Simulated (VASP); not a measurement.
# Zr3S (P6_322) in VASP: a series of runs

Zr3S is run at these levels: PBE; tasks: single point.

Program: VASP 6.6.1. These are calculated values, not measurements. Logs are shortened: lines on timing, memory, paths and dates and some standing lists are left out, and cuts for length are marked.

## (1) The cell of the first run

The structure is hexagonal, space group P6_322 (No. 182). The conventional cell has a = 5.912 Å, b = 5.912 Å, c = 5.753 Å, α = 90.00°, β = 90.00°, γ = 120.00°. Zr (site symmetry 2) has 2 S at 2.47 Å and 2 Zr at 3.27 Å within 3.3 Å. Within 3.3 Å of S (site symmetry 32) lie 6 Zr at 2.47 Å.

## (2) Single point, PBE

The input, INCAR:

```
ALGO = Normal ; EDIFF = 1E-6
ENCUT = 520 ; GGA = PE
ISIF = 2 ; ISMEAR = 0
LASPH = True ; LCHARG = True
LELF = True ; LREAL = False
LVHAR = True ; LWAVE = False
NBANDS = 52 ; NELM = 100
PREC = Accurate ; SIGMA = 0.1
```

The input, KPOINTS:

```
k-points
0
Gamma
  6 6 6
```

The input, POSCAR:

```
Zr3S
1.0
    5.9123785258      0.0000000000      0.0000000000
   -2.9561892629      5.1202700001      0.0000000000
    0.0000000000      0.0000000000      5.7527033021
Zr S
6 2
Direct
    0.3191061754      0.0000000000      0.0000000000
    0.3191061754      0.3191061754      0.5000000000
    0.0000000000      0.3191061754      0.0000000000
    0.6808938246      0.0000000000      0.5000000000
    0.6808938246      0.6808938246      0.0000000000
    0.0000000000      0.6808938246      0.5000000000
    0.3333333333      0.6666666667      0.2500000000
    0.6666666667      0.3333333333      0.7500000000
```

Potentials or basis: VASP PAW PBE potentials, release 64 (Zr_sv, S).

Command:

```console
$ cat potpaw_PBE.64/Zr_sv/POTCAR potpaw_PBE.64/S/POTCAR > POTCAR
$ mpirun -np 1 vasp_std > vasp.out
```

OUTCAR:

```text
EDIFF = 1E-6
   ENCUT = 520
   GGA = PE
   ISIF = 2
   ISMEAR = 0
   LASPH = True
   LREAL = False
   NELM = 100
   PREC = Accurate

 ion  position               nearest neighbor table
   1  0.319  0.000  0.000-   7 2.47   8 2.47   3 3.27   5 3.27   6 3.44   2 3.44   6 3.44   2 3.44
                             3 3.49   5 3.49   3 3.49   5 3.49   4 3.58   4 3.58
   2  0.319  0.319  0.500-   7 2.47   8 2.47   6 3.27   4 3.27   1 3.44   1 3.44   3 3.44   3 3.44
                             4 3.49   6 3.49   6 3.49   4 3.49   5 3.58   5 3.58
   3  0.000  0.319  0.000-   8 2.47   7 2.47   5 3.27   1 3.27   4 3.44   4 3.44   2 3.44   2 3.44
                             1 3.49   5 3.49   5 3.49   1 3.49   6 3.58   6 3.58
   4  0.681  0.000  0.500-   8 2.47   7 2.47   2 3.27   6 3.27   5 3.44   3 3.44   3 3.44   5 3.44
                             6 3.49   2 3.49   6 3.49   2 3.49   1 3.58   1 3.58
   5  0.681  0.681  0.000-   8 2.47   7 2.47   3 3.27   1 3.27   4 3.44   4 3.44   6 3.44   6 3.44
                             1 3.49   3 3.49   3 3.49   1 3.49   2 3.58   2 3.58
   6  0.000  0.681  0.500-   7 2.47   8 2.47   2 3.27   4 3.27   1 3.44   1 3.44   5 3.44   5 3.44
                             4 3.49   2 3.49   2 3.49   4 3.49   3 3.58   3 3.58
   7  0.333  0.667  0.250-   1 2.47   6 2.47   3 2.47   4 2.47   2 2.47   5 2.47
   8  0.667  0.333  0.750-   4 2.47   3 2.47   6 2.47   1 2.47   5 2.47   2 2.47

  LATTYP: Found a hexagonal cell.
 ALAT       =     5.9123785258
 C/A-ratio  =     0.9729930648

  Lattice vectors:

 A1 = (   5.9123785258,   0.0000000000,   0.0000000000)
 A2 = (  -2.9561892629,   5.1202700001,   0.0000000000)
 A3 = (   0.0000000000,   0.0000000000,   5.7527033021)

Analysis of symmetry for initial positions (statically):
=====================================================================
 Subroutine PRICEL returns:
 Original cell was already a primitive cell.

 Routine SETGRP: Setting up the symmetry group for a
 hexagonal supercell.

 Subroutine GETGRP returns: Found 12 space group operations
 (whereof  6 operations were pure point group operations)
 out of a pool of 24 trial point group operations.

The static configuration has the point symmetry D_3 .
 The point group associated with its full space group is D_6 .

Analysis of symmetry for dynamics (positions and initial velocities):
=====================================================================
 Subroutine PRICEL returns:
 Original cell was already a primitive cell.

 Routine SETGRP: Setting up the symmetry group for a
 hexagonal supercell.

 Subroutine GETGRP returns: Found 12 space group operations
 (whereof  6 operations were pure point group operations)
 out of a pool of 24 trial point group operations.

The dynamic configuration has the point symmetry D_3 .
 The point group associated with its full space group is D_6 .

 Subroutine INISYM returns: Found 12 space group operations
 (whereof  6 operations are pure point group operations),
 and found     1 'primitive' translations

----------------------------------------------------------------------------------------

                                     Primitive cell

  volume of cell :     174.1514

  direct lattice vectors                    reciprocal lattice vectors
     5.912378526  0.000000000  0.000000000     0.169136667  0.097651100  0.000000000
    -2.956189263  5.120270000  0.000000000     0.000000000  0.195302201  0.000000000
     0.000000000  0.000000000  5.752703302     0.000000000  0.000000000  0.173831319

  length of vectors
     5.912378526  5.912378526  5.752703302     0.195302201  0.195302201  0.173831319

  position of ions in fractional coordinates (direct lattice)
     0.319106175  0.000000000  0.000000000
     0.319106175  0.319106175  0.500000000
     0.000000000  0.319106175  0.000000000
     0.680893825  0.000000000  0.500000000
     0.680893825  0.680893825  0.000000000
     0.000000000  0.680893825  0.500000000
     0.333333333  0.666666667  0.250000000
     0.666666667  0.333333333  0.750000000

  ion indices of the primitive-cell ions
   primitive index   ion index
                 1           1
                 2           2
                 3           3
                 4           4
                 5           5
                 6           6
                 7           7
                 8           8

----------------------------------------------------------------------------------------

 KPOINTS: k-points

Automatic generation of k-mesh.
 Grid dimensions read from file:
 generate k-points for:    6    6    6

 Generating k-lattice:

  Cartesian coordinates                     Fractional coordinates (reciprocal lattice)
     0.028189445  0.016275183  0.000000000     0.166666667  0.000000000  0.000000000
     0.000000000  0.032550367  0.000000000     0.000000000  0.166666667  0.000000000
     0.000000000  0.000000000  0.028971886     0.000000000  0.000000000  0.166666667

  Length of vectors
     0.032550367  0.032550367  0.028971886

  Shift w.r.t. Gamma in fractional coordinates (k-lattice)
     0.000000000  0.000000000  0.000000000

 Subroutine IBZKPT returns following result:
 ===========================================

 Found     28 irreducible k-points:

 Following reciprocal coordinates:
            Coordinates               Weight
  0.000000  0.000000  0.000000      1.000000
  0.166667  0.000000  0.000000      6.000000
  0.333333  0.000000  0.000000      6.000000
  0.500000  0.000000  0.000000      3.000000
  0.166667  0.166667  0.000000      6.000000
  0.333333  0.166667  0.000000     12.000000
[... 16 lines left out ...]
  0.166667  0.000000  0.500000      6.000000
  0.333333  0.000000  0.500000      6.000000
 [... further k-points ...]
   k-points           NKPTS =     28   k-points in BZ     NKDIM =     28   number of bands    NBANDS=     52
   number of dos      NEDOS =    301   number of ions     NIONS =      8
   total plane-waves  NPLWV = 110592
   dimension x,y,z NGX =    48 NGY =   48 NGZ =   48
   dimension x,y,z NGXF=    96 NGYF=   96 NGZF=   96
   ions per type =               6   2
   NGX,Y,Z   is equivalent  to a cutoff of  13.50, 13.50, 13.87 a.u.
   NGXF,Y,Z  is equivalent  to a cutoff of  26.99, 26.99, 27.74 a.u.
 SYSTEM =  unknown system
   PREC   = accura    normal or accurate (medium, high low for compatibility)
   ISTART =      0    job   : 0-new  1-cont  2-samecut
   ICHARG =      2    charge: 1-file 2-atom 10-const
   ISPIN  =      1    spin polarized calculation?
   LNONCOLLINEAR =      F non collinear calculations
   LSORBIT =      F    spin-orbit coupling
   LASPH  =      T    aspherical Exc in radial PAW
   ENCUT  =  520.0 eV  38.22 Ry    6.18 a.u.  10.99 10.99 10.70*2*pi/ulx,y,z
   NELM   =    100;   NELMIN=  2; NELMDL= -5     # of ELM steps
   EDIFF  = 0.1E-05   stopping-criterion for ELM
   LREAL  =      F    real-space projection
   EDIFFG = 0.1E-04   stopping-criterion for IOM
   NSW    =      0    number of steps for IOM
   IBRION =     -1    ionic relax: 0-MD 1-quasi-New 2-CG
   NFREE  =      0    steps in history (QN), initial steepest desc. (CG)
   ISIF   =      2    stress and relaxation
   ISYM   =      2    0-nonsym 1-usesym 2-fastsym
   POTIM  = 0.5000    time-step for ionic-motion
   TEBEG  =    0.0;   TEEND  =   0.0 temperature during run
   PSTRESS=    0.0 pullay stress
   NELECT =      84.0000    total number of electrons
   NUPDOWN=      -1.0000    fix difference up-down
   EMIN   =  10.00;   EMAX   =-10.00  energy-range for DOS
   EFERMI =   0.00;   METHOD = LEGACY
   ISMEAR =     0;   SIGMA  =   0.10  broadening in eV -4-tet -1-fermi 0-gaus
   EFERMI_NEDOS =   21; number of points for ismear=-14 and -15
   IALGO  =     38    algorithm
   IMIX   =      4    mixing-type and parameters
     AMIX     =   0.40;   BMIX     =  1.00
     AMIX_MAG =   1.60;   BMIX_MAG =  1.00
  volume/ion in A,a.u.               =      21.77       146.90
  Fermi-wavevector in a.u.,A,eV,Ry     =   1.283883  2.426188 22.427251  1.648356
  Thomas-Fermi vector in A             =   2.416110
   LORBIT       =      0    0 simple, 1 ext, 2 COOP (PROOUT), +10 PAW based schemes
   GGA     = PE    functional components
   LHFCALC =     F    Hartree Fock is set to
   AEXX    =    0.0000 exact exchange contribution
   IVDW    =     0    specifies the selected vdW correction
   LEPSILON=     F    determine dielectric tensor
   LRPA    =     F    only Hartree local field effects (RPA)
 non-spin polarized calculation
 Gauss-broadening in eV      SIGMA  =   0.10
  energy-cutoff  :      520.00
  volume of cell :      174.15
 maximum number of plane-waves:      4714
 NGX is ok and might be reduce to    48
   NGX = 21   NGY = 21   NGZ = 21

 number of electron      83.9999995 magnetization

 Free energy of the ion-electron system (eV)
  ---------------------------------------------------
  ext. energy  EPLUGINS =         0.00000000
  ---------------------------------------------------
  free energy    TOTEN  =       -65.46722128 eV

  energy without entropy =      -65.44877873  energy(sigma->0) =      -65.45800001

 E-fermi :   8.5899     XC(G=0): -10.9159

 val. band max:        8.5897360368   @ k =   0.1667   0.0000   0.0000
 cond. band min:       8.5934651716   @ k =   0.0000   0.0000   0.1667
 fundamental gap:      0.0037291348
 Fermi energy:         8.5899158748

 k-point     1 :       0.0000    0.0000    0.0000
  band No.  band energies     occupation
      1     -40.3430      2.00000
      2     -40.2892      2.00000
      3     -40.2658      2.00000
      4     -40.2658      2.00000
      5     -40.2587      2.00000
      6     -40.2587      2.00000
[... 44 lines left out ...]
     51      10.7972      0.00000
     52      11.5361      0.00000

 k-point     2 :       0.1667    0.0000    0.0000
  band No.  band energies     occupation
      1     -40.3379      2.00000
      2     -40.2863      2.00000
      3     -40.2715      2.00000
      4     -40.2693      2.00000
      5     -40.2581      2.00000
      6     -40.2581      2.00000
[... 44 lines left out ...]
     51      10.7963      0.00000
     52      11.2306      0.00000

 k-point     3 :       0.3333    0.0000    0.0000
  band No.  band energies     occupation
      1     -40.3246      2.00000
      2     -40.2848      2.00000
      3     -40.2793      2.00000
      4     -40.2742      2.00000
      5     -40.2602      2.00000
      6     -40.2583      2.00000
[... 44 lines left out ...]
     51      10.9300      0.00000
     52      10.9916      0.00000
[... 1046 lines left out ...]
 k-point    23 :       0.1667    0.0000    0.5000
  band No.  band energies     occupation
      1     -40.3122      2.00000
      2     -40.3122      2.00000
      3     -40.2654      2.00000
      4     -40.2654      2.00000
      5     -40.2631      2.00000
      6     -40.2631      2.00000
[... 44 lines left out ...]
     51      10.8975      0.00000
     52      10.8988      0.00000

 k-point    24 :       0.3333    0.0000    0.5000
  band No.  band energies     occupation
      1     -40.3019      2.00000
      2     -40.3019      2.00000
      3     -40.2727      2.00000
      4     -40.2727      2.00000
      5     -40.2661      2.00000
      6     -40.2661      2.00000
[... 44 lines left out ...]
     51      10.8992      0.00000
     52      10.8995      0.00000

 [... further k-points ...]

------------------------ aborting loop because EDIFF is reached ----------------------------------------

  FORCE on cell =-STRESS in cart. coord.  units (eV):
  Direction    XX          YY          ZZ          XY          YZ          ZX
  --------------------------------------------------------------------------------------
  -------------------------------------------------------------------------------------
  Total        0.0172293      0.0172293      0.0481198      0.0000000      0.0000000      0.0000000
  in kB        0.1585084      0.1585084      0.4426979      0.0000000      0.0000000      0.0000000
  external PRESSURE =       0.2532383 kB  Pullay stress =       0.0000000 kB

 VOLUME and BASIS-vectors are now :
 -----------------------------------------------------------------------------
  energy-cutoff  :      520.00
  volume of cell :      174.15
      direct lattice vectors                 reciprocal lattice vectors
     5.912378526  0.000000000  0.000000000     0.169136667  0.097651100  0.000000000
    -2.956189263  5.120270000  0.000000000     0.000000000  0.195302201  0.000000000
     0.000000000  0.000000000  5.752703302     0.000000000  0.000000000  0.173831319

 POSITION                                       TOTAL-FORCE (eV/Angst)
 -----------------------------------------------------------------------------------
      1.88668      0.00000      0.00000         0.001164      0.000000      0.000000
      0.94334      1.63391      2.87635         0.000582      0.001008     -0.000000
     -0.94334      1.63391      0.00000        -0.000582      0.001008     -0.000000
      4.02570      0.00000      2.87635        -0.001164      0.000000     -0.000000
      2.01285      3.48636      0.00000        -0.000582     -0.001008      0.000000
     -2.01285      3.48636      2.87635         0.000582     -0.001008     -0.000000
     -0.00000      3.41351      1.43818         0.000000      0.000000      0.000000
      2.95619      1.70676      4.31453         0.000000      0.000000     -0.000000
 -----------------------------------------------------------------------------------
    total drift:                               -0.000001      0.000000     -0.000000

  FREE ENERGIE OF THE ION-ELECTRON SYSTEM (eV)
  ---------------------------------------------------
  free  energy   TOTEN  =       -65.4672212819 eV

  energy  without entropy=      -65.4487787306  energy(sigma->0) =      -65.45800001
```

Wall time 4.1 min (1 thread of Intel Xeon Platinum 8559C (Emerald Rapids), shared host); peak memory 0.41 GiB.

What came out:

| Property | Result |
| --- | --- |
| Free energy | -65.4672 eV |
| Pressure | 0.0 GPa |
| Band gap on the k mesh | zero (bands 42 and 43 overlap by 0.06 eV) |

## (3) Single point, PBE

This run uses another cell than the first one, of 21.82 Å³/atom.

The input, INCAR:

```
PREC     = Accurate       # precision mode
ENCUT    = 520            # plane-wave cutoff, eV
EDIFF    = 1E-6           # SCF threshold, eV
ISMEAR   = -1             # smearing method
SIGMA    = 0.15           # smearing width, eV
LREAL    = False          # projectors in reciprocal space
LASPH    = True           # aspherical terms in the spheres
NELM     = 60             # most SCF steps
ALGO     = Normal         # electronic algorithm
ISIF     = 2              # what is computed and relaxed
LWAVE    = False          # write WAVECAR
LCHARG   = False          # write CHGCAR
GGA      = PE             # functional
NBANDS   = 52             # bands
```

The input, KPOINTS:

```
regular mesh
0
Gamma
  6 6 6
```

The input, POSCAR:

```
Zr3S
1.0
    5.9306111457      0.0000000000      0.0000000000
   -2.9653055729      5.1360599122      0.0000000000
    0.0000000000      0.0000000000      5.7319814682
Zr S
6 2
Direct
    0.3192782334      0.0000000000      0.0000000000
    0.3192782334      0.3192782334      0.5000000000
    0.0000000000      0.3192782334      0.0000000000
    0.6807217666      0.0000000000      0.5000000000
    0.6807217666      0.6807217666      0.0000000000
    0.0000000000      0.6807217666      0.5000000000
    0.3333333333      0.6666666667      0.2500000000
    0.6666666667      0.3333333333      0.7500000000
```

Potentials or basis: VASP PAW PBE potentials, release 64 (Zr_sv, S).

Command:

```console
$ cat potpaw_PBE.64/Zr_sv/POTCAR potpaw_PBE.64/S/POTCAR > POTCAR
$ mpirun -np 1 vasp_std > vasp.out
```

Run time: 4.3 min. Hardware: 1 thread of Intel Xeon Platinum 8559C (Emerald Rapids), shared host; peak memory 0.41 GiB.

The run converged. Its results:

```yaml
Free_energy: -65.6424 eV
Pressure: 0.0 GPa
Largest_force: 0.004 eV/Å
Band_gap_on_the_k_mesh: zero (bands 42 and 43 overlap by 0.10 eV)
```

Forces on the atoms (eV/Å):
```
Zr  -0.004  0.000  0.000
Zr  -0.002 -0.003  0.000
Zr   0.002 -0.003  0.000
Zr   0.004  0.000  0.000
Zr   0.002  0.003  0.000
Zr  -0.002  0.003  0.000
S    0.000  0.000  0.000
S    0.000  0.000  0.000
```

Levels at points of the mesh, in eV from the Fermi level:
| k point | band 40 | band 41 | band 42 | band 43 | band 44 | band 45 |
| --- | --- | --- | --- | --- | --- | --- |
| (0.00, 0.00, 0.00) | -0.49 | -0.46 | 0.11 | 0.53 | 0.53 | 0.61 |
| (0.50, 0.00, 0.00) | -0.87 | -0.73 | -0.18 | 0.41 | 0.51 | 0.76 |
| (0.00, 0.00, 0.50) | -0.65 | -0.44 | -0.44 | 0.17 | 0.17 | 0.44 |
| (0.50, 0.00, 0.50) | -0.99 | -0.36 | -0.36 | 0.29 | 0.29 | 1.16 |
